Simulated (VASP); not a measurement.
# CdSe (v.v22) in VASP: single point with PBE

Aim: the single point of CdSe (v.v22) with PBE.

Program: VASP 6.6.1. These are calculated values, not measurements. Logs are shortened: lines on timing, memory, paths and dates and some standing lists are left out, and cuts for length are marked.

## (1) The cell of the first run

The cell holds a slab with vacuum, 12 atoms: a = 4.382 Å, b = 6.196 Å, c = 33.331 Å, α = 90.00°, β = 90.00°, γ = 90.00°.

## (2) Single point, PBE

Contents of INCAR:

```
SYSTEM = CdSe
ALGO = Normal
DIPOL = 0.5 0.5 0.500
EDIFF = 1E-6
ENCUT = 520
GGA = PE
IDIPOL = 3
ISIF = 2
ISMEAR = 0
LASPH = .True.
LCHARG = .True.
LDIPOL = .True.
LELF = .True.
LREAL = .False.
LVACPOTAV = .True.
LVHAR = .True.
LWAVE = .False.
NBANDS = 66
NELM = 100
PREC = Accurate
SIGMA = 0.03
```

Contents of KPOINTS:

```
k-points
0
Gamma
  6 4 1
  0 0 0
```

Contents of POSCAR:

```
CdSe
1.0
    4.3815181346      0.0000000000      0.0000000000
    0.0000000000      6.1964023198      0.0000000000
    0.0000000000      0.0000000000     33.3309150999
Cd Se
6 6
Direct
    0.0000000000      0.0543966404      0.3517369260
    0.5000000000      0.4838398307      0.3970151718
    0.0000000000     -0.0131974205      0.4697121820
    0.5000000000      0.4868007248      0.5302879327
    0.0000000000     -0.0161641111      0.6029848568
    0.5000000000      0.5543921484      0.6482631287
    0.5000000000      0.2527611797      0.3300239422
    0.0000000000      0.7340735704      0.4033645528
    0.5000000000      0.2381358265      0.4650770159
    0.0000000000      0.7381345610      0.5349229246
    0.5000000000      0.2340697773      0.5966353159
    0.0000000000      0.7527572723      0.6699760578
```

Potentials or basis: VASP PAW PBE potentials, release 64 (Cd, Se).

The run is started by

```sh
$ cat potpaw_PBE.64/Cd/POTCAR potpaw_PBE.64/Se/POTCAR > POTCAR
$ mpirun -np 1 vasp_std > vasp.out
```

OUTCAR:

```text
SYSTEM = CdSe
   EDIFF = 1E-6
   ENCUT = 520
   GGA = PE
   ISIF = 2
   ISMEAR = 0
   LASPH = .True.
   LREAL = .False.
   NELM = 100
   PREC = Accurate

 ion  position               nearest neighbor table
   1  0.000  0.054  0.352-   7 2.61   7 2.61   8 2.63   2 3.76   2 3.76
   2  0.500  0.484  0.397-   7 2.65   8 2.69   8 2.69   9 2.73   1 3.76   1 3.76
   3  0.000  0.987  0.470-  10 2.66   9 2.69   9 2.69   8 2.71
   4  0.500  0.487  0.530-   9 2.66  10 2.69  10 2.69  11 2.71
   5  0.000  0.984  0.603-  12 2.65  11 2.69  11 2.69  10 2.73   6 3.76   6 3.76
   6  0.500  0.554  0.648-  12 2.61  12 2.61  11 2.63   5 3.76   5 3.76
   7  0.500  0.253  0.330-   1 2.61   1 2.61   2 2.65
   8  0.000  0.734  0.403-   1 2.63   2 2.69   2 2.69   3 2.71
   9  0.500  0.238  0.465-   4 2.66   3 2.69   3 2.69   2 2.73
  10  0.000  0.738  0.535-   3 2.66   4 2.69   4 2.69   5 2.73
  11  0.500  0.234  0.597-   6 2.63   5 2.69   5 2.69   4 2.71
  12  0.000  0.753  0.670-   6 2.61   6 2.61   5 2.65

  LATTYP: Found a simple orthorhombic cell.
 ALAT       =     4.3815181346
 B/A-ratio  =     1.4142135510
 C/A-ratio  =     7.6071612797

  Lattice vectors:

 A1 = (   4.3815181346,   0.0000000000,   0.0000000000)
 A2 = (   0.0000000000,   6.1964023198,   0.0000000000)
 A3 = (   0.0000000000,   0.0000000000,  33.3309150999)

Analysis of symmetry for initial positions (statically):
=====================================================================
 Subroutine PRICEL returns:
 Original cell was already a primitive cell.

 Routine SETGRP: Setting up the symmetry group for a
 simple orthorhombic supercell.

 Subroutine GETGRP returns: Found  4 space group operations
 (whereof  2 operations were pure point group operations)
 out of a pool of  8 trial point group operations.

The static configuration has the point symmetry C_1h.
 The point group associated with its full space group is C_2v.

Analysis of symmetry for dynamics (positions and initial velocities):
=====================================================================
 Subroutine PRICEL returns:
 Original cell was already a primitive cell.

 Routine SETGRP: Setting up the symmetry group for a
 simple orthorhombic supercell.

 Subroutine GETGRP returns: Found  4 space group operations
 (whereof  2 operations were pure point group operations)
 out of a pool of  8 trial point group operations.

The dynamic configuration has the point symmetry C_1h.
[... 123 lines left out ...]
   EFERMI_NEDOS =   21; number of points for ismear=-14 and -15
   IALGO  =     38    algorithm
   IMIX   =      4    mixing-type and parameters
     AMIX     =   0.40;   BMIX     =  1.00
     AMIX_MAG =   1.60;   BMIX_MAG =  1.00
  volume/ion in A,a.u.               =      75.41       508.89
  Fermi-wavevector in a.u.,A,eV,Ry     =   0.806020  1.523156  8.839264  0.649668
  Thomas-Fermi vector in A             =   1.914374
   LORBIT       =      0    0 simple, 1 ext, 2 COOP (PROOUT), +10 PAW based schemes
   GGA     = PE    functional components
   LHFCALC =     F    Hartree Fock is set to
   AEXX    =    0.0000 exact exchange contribution
   IVDW    =     0    specifies the selected vdW correction
   LEPSILON=     F    determine dielectric tensor
   LRPA    =     F    only Hartree local field effects (RPA)
 non-spin polarized calculation
 Gauss-broadening in eV      SIGMA  =   0.03
  energy-cutoff  :      520.00
  volume of cell :      904.92
 maximum number of plane-waves:     24416
 NGX is ok and might be reduce to    36
   NGX = 17   NGY = 23   NGZ =123

 dipolmoment           0.000000      0.000000     -0.000000 electrons x Angstroem

 number of electron     108.0000001 magnetization

 dipolmoment           0.000000      0.000000      0.000073 electrons x Angstroem

 Free energy of the ion-electron system (eV)
  ---------------------------------------------------
  ext. energy  EPLUGINS =         0.00000000
  ---------------------------------------------------
  free energy    TOTEN  =       -32.09637138 eV

  energy without entropy =      -32.09637138  energy(sigma->0) =      -32.09637138

 E-fermi :  -3.0671     XC(G=0):  -3.7805

 val. band max:       -3.2512291978   @ k =   0.0000   0.0000   0.0000
 cond. band min:      -2.1333172581   @ k =   0.0000   0.0000   0.0000
 fundamental gap:      1.1179119397
 Fermi energy:        -3.0670712740

 k-point     1 :       0.0000    0.0000    0.0000
  band No.  band energies     occupation
      1     -15.4910      2.00000
      2     -15.3915      2.00000
      3     -15.2058      2.00000
      4     -15.0960      2.00000
      5     -14.9440      2.00000
      6     -14.9432      2.00000
[... 817 lines left out ...]
     65       2.7822      0.00000
     66       2.7823      0.00000

------------------------ aborting loop because EDIFF is reached ----------------------------------------

  FORCE on cell =-STRESS in cart. coord.  units (eV):
  Direction    XX          YY          ZZ          XY          YZ          ZX
  --------------------------------------------------------------------------------------
  -------------------------------------------------------------------------------------
  Total       -0.5947461      0.1001067      0.4604695      0.0000000      0.0000000      0.0000000
  in kB       -1.0530056      0.1772403      0.8152672      0.0000000      0.0000000      0.0000000
  external PRESSURE =      -0.0201660 kB  Pullay stress =       0.0000000 kB

 VOLUME and BASIS-vectors are now :
 -----------------------------------------------------------------------------
  energy-cutoff  :      520.00
  volume of cell :      904.92
      direct lattice vectors                 reciprocal lattice vectors
     4.381518135  0.000000000  0.000000000     0.228231396  0.000000000  0.000000000
     0.000000000  6.196402320  0.000000000     0.000000000  0.161383969  0.000000000
     0.000000000  0.000000000 33.330915100     0.000000000  0.000000000  0.030002177

 POSITION                                       TOTAL-FORCE (eV/Angst)
 -----------------------------------------------------------------------------------
      0.00000      0.33706     11.72371         0.000000     -0.004867     -0.004368
      2.19076      2.99807     13.23288         0.000000      0.001515      0.004694
      0.00000      6.11463     15.65594         0.000000      0.001736     -0.000728
      2.19076      3.01641     17.67498         0.000000      0.001736      0.000728
      0.00000      6.09624     20.09804         0.000000      0.001515     -0.004694
      2.19076      3.43524     21.60720         0.000000     -0.004867      0.004368
      2.19076      1.56621     11.00000         0.000000      0.012446     -0.042130
      0.00000      4.54862     13.44451         0.000000     -0.009070      0.004260
      2.19076      1.47559     15.50144         0.000000     -0.001760     -0.004224
      0.00000      4.57378     17.82947         0.000000     -0.001760      0.004224
      2.19076      1.45039     19.88640         0.000000     -0.009070     -0.004260
      0.00000      4.66439     22.33092         0.000000      0.012446      0.042130
 -----------------------------------------------------------------------------------
    total drift:                                0.000000     -0.032170      0.007820

  FREE ENERGIE OF THE ION-ELECTRON SYSTEM (eV)
  ---------------------------------------------------
  free  energy   TOTEN  =       -32.0963713754 eV

  energy  without entropy=      -32.0963713754  energy(sigma->0) =      -32.09637138

 vacuum level on the upper side and lower side of the slab         2.450         2.449
```

stdout:

```text
POSCAR found type information on POSCAR CdSe
 POSCAR found :  2 types and      12 ions
 scaLAPACK will be used
 LDA part: xc-table for (Slater+PW92), standard interpolation
 POSCAR, INCAR and KPOINTS ok, starting setup
 FFT: planning ... GRIDC
 FFT: planning ... GRID_SOFT
 FFT: planning ... GRID
 WAVECAR not read
 entering main loop
 -----------------------------------------------------------------------------
|                                                                             |
|           W    W    AA    RRRRR   N    N  II  N    N   GGGG   !!!           |
|           W    W   A  A   R    R  NN   N  II  NN   N  G    G  !!!           |
|           W    W  A    A  R    R  N N  N  II  N N  N  G       !!!           |
|           W WW W  AAAAAA  RRRRR   N  N N  II  N  N N  G  GGG   !            |
|           WW  WW  A    A  R   R   N   NN  II  N   NN  G    G                |
|           W    W  A    A  R    R  N    N  II  N    N   GGGG   !!!           |
|                                                                             |
|     Did not find any points to average over, which means that no vacuum     |
|     field-free region was found. Please increase the size of  your cell     |
|     in the dimension of the dipole correction to obtain accurate            |
|     workfunction values.                                                    |
|                                                                             |
 -----------------------------------------------------------------------------
```

Wall time 13 min (1 thread of Intel Xeon Platinum 8488C (Sapphire Rapids), shared host); peak memory 1.1 GiB.

What came out:

- Free energy: -32.0964 eV
- Largest force: 0.044 eV/Å
- Band gap on the k mesh: 1.12 eV, direct

Forces in eV/Å, atoms in the order of the input:
```
Cd   0.000 -0.005 -0.004
Cd   0.000  0.002  0.005
Cd   0.000  0.002 -0.001
Cd   0.000  0.002  0.001
Cd   0.000  0.002 -0.005
Cd   0.000 -0.005  0.004
Se   0.000  0.012 -0.042
Se   0.000 -0.009  0.004
Se   0.000 -0.002 -0.004
Se   0.000 -0.002  0.004
Se   0.000 -0.009 -0.004
Se   0.000  0.012  0.042
```
